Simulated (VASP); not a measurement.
# Ru (Im-3m) in VASP: relaxation of cell and atoms with PBE

Aim: the relaxation of cell and atoms of Ru with PBE.

Program: VASP 6.6.1. These are calculated values, not measurements. Logs are shortened: lines on timing, memory, paths and dates and some standing lists are left out, and cuts for length are marked.

### 1 The cell of the first run

It takes space group Im-3m (No. 229, cubic). The conventional cell has a = 3.020 Å, b = 3.020 Å, c = 3.020 Å, α = 90.00°, β = 90.00°, γ = 90.00°. Within 3.4 Å of Ru (site symmetry m-3m) lie 14 Ru at 2.62 to 3.02 Å.

This isn't the form of Ru at room conditions, which is hcp.

### 2 Relaxation of cell and atoms, PBE

INCAR reads:

```
SYSTEM = Ru
  PREC = Accurate
  ENCUT = 600
  EDIFF = 1E-6
  ISMEAR = -1
  SIGMA = 0.05
  LREAL = .FALSE.
  LASPH = .TRUE.
  NELM = 60
  ALGO = Normal
  ISIF = 3
  LWAVE = .FALSE.
  LCHARG = .FALSE.
  GGA = PE
  IBRION = 2
  NSW = 60
  EDIFFG = -0.005
```

KPOINTS reads:

```
Automatic mesh
0
G
  24 24 24
  0 0 0
```

POSCAR reads:

```
Ru
1.0
   -1.5098609582      1.5098609582      1.5098609582
    1.5098609582     -1.5098609582      1.5098609582
    1.5098609582      1.5098609582     -1.5098609582
Ru
1
Direct
    0.0000000000      0.0000000000      0.0000000000
```

Potentials or basis: VASP PAW PBE potentials, release 64 (Ru_pv).

On the command line:

```console
> cat potpaw_PBE.64/Ru_pv/POTCAR > POTCAR
> mpirun -np 1 vasp_std > vasp.out
```

OUTCAR:

```text
SYSTEM = Ru
   PREC = Accurate
   ENCUT = 600
   EDIFF = 1E-6
   ISMEAR = -1
   LREAL = .FALSE.
   LASPH = .TRUE.
   NELM = 60
   ISIF = 3
   GGA = PE
   IBRION = 2
   NSW = 60
   EDIFFG = -0.005

 ion  position               nearest neighbor table
   1  0.000  0.000  0.000-

  LATTYP: Found a body centered cubic cell.
 ALAT       =     3.0197219164

  Lattice vectors:

 A1 = (  -1.5098609582,   1.5098609582,   1.5098609582)
 A2 = (   1.5098609582,  -1.5098609582,   1.5098609582)
 A3 = (   1.5098609582,   1.5098609582,  -1.5098609582)

Analysis of symmetry for initial positions (statically):
=====================================================================
 Subroutine PRICEL returns:
 Original cell was already a primitive cell.

 Routine SETGRP: Setting up the symmetry group for a
 body centered cubic supercell.

 Subroutine GETGRP returns: Found 48 space group operations
 (whereof 48 operations were pure point group operations)
 out of a pool of 48 trial point group operations.

The static configuration has the point symmetry O_h .

Analysis of symmetry for dynamics (positions and initial velocities):
=====================================================================
 Subroutine PRICEL returns:
 Original cell was already a primitive cell.

 Routine SETGRP: Setting up the symmetry group for a
 body centered cubic supercell.

 Subroutine GETGRP returns: Found 48 space group operations
 (whereof 48 operations were pure point group operations)
 out of a pool of 48 trial point group operations.

The dynamic configuration has the point symmetry O_h .

 Subroutine INISYM returns: Found 48 space group operations
 (whereof 48 operations are pure point group operations),
 and found     1 'primitive' translations

----------------------------------------------------------------------------------------

                                     Primitive cell

  volume of cell :      13.7680

  direct lattice vectors                    reciprocal lattice vectors
    -1.509860958  1.509860958  1.509860958     0.000000000  0.331156321  0.331156321
     1.509860958 -1.509860958  1.509860958     0.331156321  0.000000000  0.331156321
     1.509860958  1.509860958 -1.509860958     0.331156321  0.331156321  0.000000000

  length of vectors
     2.615155892  2.615155892  2.615155892     0.468325760  0.468325760  0.468325760

  position of ions in fractional coordinates (direct lattice)
     0.000000000  0.000000000  0.000000000

  ion indices of the primitive-cell ions
   primitive index   ion index
                 1           1

----------------------------------------------------------------------------------------

 KPOINTS: Automatic mesh

Automatic generation of k-mesh.
 Grid dimensions read from file:
 generate k-points for:   24   24   24

 Generating k-lattice:

  Cartesian coordinates                     Fractional coordinates (reciprocal lattice)
     0.000000000  0.013798180  0.013798180     0.041666667  0.000000000  0.000000000
     0.013798180  0.000000000  0.013798180     0.000000000  0.041666667  0.000000000
     0.013798180  0.013798180  0.000000000     0.000000000  0.000000000  0.041666667

  Length of vectors
     0.019513573  0.019513573  0.019513573

  Shift w.r.t. Gamma in fractional coordinates (k-lattice)
     0.000000000  0.000000000  0.000000000

 Subroutine IBZKPT returns following result:
 ===========================================

 Found    413 irreducible k-points:

 Following reciprocal coordinates:
            Coordinates               Weight
  0.000000  0.000000  0.000000      1.000000
  0.041667  0.000000  0.000000     12.000000
  0.083333  0.000000  0.000000     12.000000
  0.125000  0.000000  0.000000     12.000000
  0.166667  0.000000  0.000000     12.000000
  0.208333  0.000000  0.000000     12.000000
[... 16 lines left out ...]
  0.416667  0.041667  0.000000     48.000000
  0.458333  0.041667  0.000000     48.000000
 [... further k-points ...]
   k-points           NKPTS =    413   k-points in BZ     NKDIM =    413   number of bands    NBANDS=     11
   number of dos      NEDOS =    301   number of ions     NIONS =      1
   total plane-waves  NPLWV =  13824
   dimension x,y,z NGX =    24 NGY =   24 NGZ =   24
   dimension x,y,z NGXF=    48 NGYF=   48 NGZF=   48
   ions per type =               1
   NGX,Y,Z   is equivalent  to a cutoff of  15.26, 15.26, 15.26 a.u.
   NGXF,Y,Z  is equivalent  to a cutoff of  30.51, 30.51, 30.51 a.u.
 SYSTEM =  Ru
   PREC   = accura    normal or accurate (medium, high low for compatibility)
   ISTART =      0    job   : 0-new  1-cont  2-samecut
   ICHARG =      2    charge: 1-file 2-atom 10-const
   ISPIN  =      1    spin polarized calculation?
   LNONCOLLINEAR =      F non collinear calculations
   LSORBIT =      F    spin-orbit coupling
   LASPH  =      T    aspherical Exc in radial PAW
   ENCUT  =  600.0 eV  44.10 Ry    6.64 a.u.   5.22  5.22  5.22*2*pi/ulx,y,z
   NELM   =     60;   NELMIN=  2; NELMDL= -5     # of ELM steps
   EDIFF  = 0.1E-05   stopping-criterion for ELM
   LREAL  =      F    real-space projection
   EDIFFG = -.5E-02   stopping-criterion for IOM
   NSW    =     60    number of steps for IOM
   IBRION =      2    ionic relax: 0-MD 1-quasi-New 2-CG
   NFREE  =      1    steps in history (QN), initial steepest desc. (CG)
   ISIF   =      3    stress and relaxation
   ISYM   =      2    0-nonsym 1-usesym 2-fastsym
   POTIM  = 0.5000    time-step for ionic-motion
   TEBEG  =    0.0;   TEEND  =   0.0 temperature during run
   PSTRESS=    0.0 pullay stress
   NELECT =      14.0000    total number of electrons
   NUPDOWN=      -1.0000    fix difference up-down
   EMIN   =  10.00;   EMAX   =-10.00  energy-range for DOS
   EFERMI =   0.00;   METHOD = LEGACY
   ISMEAR =    -1;   SIGMA  =   0.05  broadening in eV -4-tet -1-fermi 0-gaus
   EFERMI_NEDOS =   21; number of points for ismear=-14 and -15
   IALGO  =     38    algorithm
   IMIX   =      4    mixing-type and parameters
     AMIX     =   0.40;   BMIX     =  1.00
     AMIX_MAG =   1.60;   BMIX_MAG =  1.00
  volume/ion in A,a.u.               =      13.77        92.91
  Fermi-wavevector in a.u.,A,eV,Ry     =   1.646243  3.110948 36.873358  2.710115
  Thomas-Fermi vector in A             =   2.735904
   LORBIT       =      0    0 simple, 1 ext, 2 COOP (PROOUT), +10 PAW based schemes
   GGA     = PE    functional components
   LHFCALC =     F    Hartree Fock is set to
   AEXX    =    0.0000 exact exchange contribution
   IVDW    =     0    specifies the selected vdW correction
   LEPSILON=     F    determine dielectric tensor
   LRPA    =     F    only Hartree local field effects (RPA)
 conjugate gradient relaxation of ions
 non-spin polarized calculation
  energy-cutoff  :      600.00
  volume of cell :       13.77
 maximum number of plane-waves:       474
 NGX is ok and might be reduce to    24

--------------------------------------- Ionic step        1  -------------------------------------------

 number of electron      13.9999997 magnetization

 Free energy of the ion-electron system (eV)
  ---------------------------------------------------
  ext. energy  EPLUGINS =         0.00000000
  ---------------------------------------------------
  free energy    TOTEN  =        -8.60353880 eV

  energy without entropy =       -8.58838718  energy(sigma->0) =       -8.59596299

------------------------ aborting loop because EDIFF is reached ----------------------------------------

  FORCE on cell =-STRESS in cart. coord.  units (eV):
  Direction    XX          YY          ZZ          XY          YZ          ZX
  --------------------------------------------------------------------------------------
  -------------------------------------------------------------------------------------
  Total        0.8523191      0.8523191      0.8523191      0.0000000      0.0000000     -0.0000000
  in kB       99.1840800     99.1840800     99.1840800      0.0000000      0.0000000     -0.0000000
  external PRESSURE =      99.1840800 kB  Pullay stress =       0.0000000 kB
[... 86 lines left out ...]
  FREE ENERGIE OF THE ION-ELECTRON SYSTEM (eV)
  ---------------------------------------------------
  free  energy   TOTEN  =        -8.6171433023 eV

  energy  without entropy=       -8.6011427900  energy(sigma->0) =       -8.60914305

[... ionic steps 4 to 14 ...]

--------------------------------------- Ionic step       15  -------------------------------------------

 number of electron      14.0000001 magnetization

------------------------ aborting loop because EDIFF is reached ----------------------------------------

  FORCE on cell =-STRESS in cart. coord.  units (eV):
  Direction    XX          YY          ZZ          XY          YZ          ZX
  --------------------------------------------------------------------------------------
  -------------------------------------------------------------------------------------
  Total        0.0101968      0.0101968      0.0101968     -0.0000000      0.0000000     -0.0000000
  in kB        1.1489073      1.1489073      1.1489073     -0.0000000      0.0000000     -0.0000000
  external PRESSURE =       1.1489073 kB  Pullay stress =       0.0000000 kB
[... 55 lines left out ...]
  energy  without entropy=       -8.6011974479  energy(sigma->0) =       -8.60917986

--------------------------------------- Ionic step       17  -------------------------------------------

 number of electron      14.0000001 magnetization

 Free energy of the ion-electron system (eV)
  ---------------------------------------------------
  ext. energy  EPLUGINS =         0.00000000
  ---------------------------------------------------
  free energy    TOTEN  =        -8.61716260 eV

  energy without entropy =       -8.60119315  energy(sigma->0) =       -8.60917788

 E-fermi :  12.1647     XC(G=0): -13.8212

 val. band max:       12.1637817191   @ k =   0.1667   0.1667   0.1250
 cond. band min:      12.1699829757   @ k =   0.2917   0.2500   0.0417
 fundamental gap:      0.0062012566
 Fermi energy:        12.1646584564

 k-point     1 :       0.0000    0.0000    0.0000
  band No.  band energies     occupation
      1     -30.3921      2.00000
      2     -30.3921      2.00000
      3     -30.3921      2.00000
      4       4.2990      2.00000
      5       9.4337      2.00000
      6       9.4337      2.00000
      7       9.4337      2.00000
      8      12.0761      1.70920
      9      12.0761      1.70920
     10      22.7296      0.00000
     11      29.2991      0.00000
[... 309 lines left out ...]
 k-point    24 :       0.4583    0.0417    0.0000
  band No.  band energies     occupation
      1     -31.3098      2.00000
      2     -30.7012      2.00000
      3     -30.4015      2.00000
      4       6.1976      2.00000
      5       7.7532      2.00000
      6      12.0187      1.89765
      7      12.2582      0.26678
      8      13.2546      0.00000
      9      14.8048      0.00000
     10      22.2186      0.00000
     11      22.7346      0.00000

 [... further k-points ...]

------------------------ aborting loop because EDIFF is reached ----------------------------------------

  FORCE on cell =-STRESS in cart. coord.  units (eV):
  Direction    XX          YY          ZZ          XY          YZ          ZX
  --------------------------------------------------------------------------------------
  -------------------------------------------------------------------------------------
  Total        0.0010730      0.0010730      0.0010730     -0.0000000     -0.0000000     -0.0000000
  in kB        0.1208619      0.1208619      0.1208619     -0.0000000     -0.0000000     -0.0000000
  external PRESSURE =       0.1208619 kB  Pullay stress =       0.0000000 kB
[... 16 lines left out ...]
  FREE ENERGIE OF THE ION-ELECTRON SYSTEM (eV)
  ---------------------------------------------------
  free  energy   TOTEN  =        -8.6171626042 eV

  energy  without entropy=       -8.6011931510  energy(sigma->0) =       -8.60917788

 reached required accuracy - stopping structural energy minimisation
```

It took 6.8 min on 1 thread of Oxide Virtual Turin-like, shared host; peak memory 0.19 GiB.

Results:

| Property | Result |
| --- | --- |
| Free energy | -8.6172 eV |
| Relaxed volume | 14.22 Å³/atom |
| Relaxed cell | a = 2.644 Å, b = 2.644 Å, c = 2.644 Å, α = 109.47°, β = 109.47°, γ = 109.47° |
| Space group after relaxing (to 0.1 Å) | Im-3m (No. 229) |
| Energy gained by relaxing | 13.6 meV/atom |
| Ionic steps | 17 |
| Pressure after relaxing | 0.0 GPa |
| Band gap on the k mesh | zero (bands 7 and 8 overlap by 3.55 eV) |

The path:
```csv
step,energy change (eV),largest force (eV/Å),pressure (GPa),volume (Å³)
1,0.0000,0.0000,9.92,13.77
2,0.0759,0.0000,-20.03,15.54
3,-0.0136,0.0000,-0.28,14.24
4,-0.0136,0.0000,-0.06,14.23
5,-0.0136,0.0000,0.12,14.22
6,-0.0136,0.0000,0.13,14.22
7,-0.0136,0.0000,0.14,14.22
8,-0.0136,0.0000,0.10,14.22
9,-0.0136,0.0000,0.10,14.22
10,-0.0136,0.0000,0.10,14.22
11,-0.0136,0.0000,0.10,14.22
12,-0.0136,0.0000,0.10,14.22
13,-0.0136,0.0000,0.10,14.22
14,-0.0136,0.0000,0.11,14.22
15,-0.0136,0.0000,0.11,14.22
16,-0.0136,0.0000,0.06,14.22
17,-0.0136,0.0000,0.01,14.22
```

Final structure:
```yaml
crystal:
  lattice:
    - [-1.52633, 1.52633, 1.52633]
    - [1.52633, -1.52633, 1.52633]
    - [1.52633, 1.52633, -1.52633]
  atoms:
    - { symbol: Ru, position: [0.00000, 0.00000, 0.00000] }
```
